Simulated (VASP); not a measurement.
## Ba: single point with r2SCAN

Crystal: Ba.

```xyz
1
Lattice="1.9550 -3.6500 0.0000 1.9550 3.6500 0.0000 0.0000 0.0000 5.8710" Properties=species:S:1:pos:R:3 pbc="T T T"
Ba    0.0000    0.0000    0.0000
```

This cell differs from its parent crystal: strain +0.000 along x and y, +0.030 along z.

```yaml
Program: VASP 6.6.1
Task: single point
Functional: r2SCAN
Potentials_or_basis: VASP PAW PBE potentials, release 64 (Ba_sv)
Cutoff: 520 eV
k_mesh: 14 × 14 × 8
Occupations: gaussian, width 0.15 eV
Spin: no spin polarisation
```

The pressure is 0.7 GPa. The band gap on the k mesh is zero (bands 5 and 6 overlap by 1.14 eV).

Stress tensor (GPa, compression positive):
```
 2.78  0.00  0.00
 0.00  1.50  0.00
 0.00  0.00 -2.17
```

Levels at points of the mesh, in eV from the Fermi level:
```tsv
k point	band 2	band 3	band 4	band 5	band 6	band 7	band 8	band 9
(0.00, 0.00, 0.00)	-15.07	-14.57	-14.51	-2.47	-0.04	1.67	2.63	3.12
(0.50, 0.00, 0.00)	-15.46	-14.92	-14.76	-0.81	0.71	1.75	1.80	3.53
(0.50, 0.50, 0.00)	-15.34	-14.96	-14.65	-0.70	0.69	1.38	1.42	3.98
(0.00, 0.00, 0.50)	-15.08	-14.57	-14.51	-1.86	-0.35	1.69	2.25	2.66
(0.50, 0.00, 0.50)	-15.46	-14.93	-14.76	-0.68	-0.09	3.13	3.14	3.26
(0.50, 0.50, 0.50)	-15.33	-14.97	-14.65	-0.55	-0.19	2.60	2.82	3.31
```

Wall time 8.1 min on 1 thread of Intel(R) Xeon(R) 6975P-C (Granite Rapids), on a shared host, peak memory 0.42 GiB.

Caveat: the cell differs from its parent crystal (strain +0.000 along x and y, +0.030 along z); the PAW data sets were made with another functional, which shifts forces and pressure a little; spin-orbit coupling is left out, which moves the levels of the heavy elements.
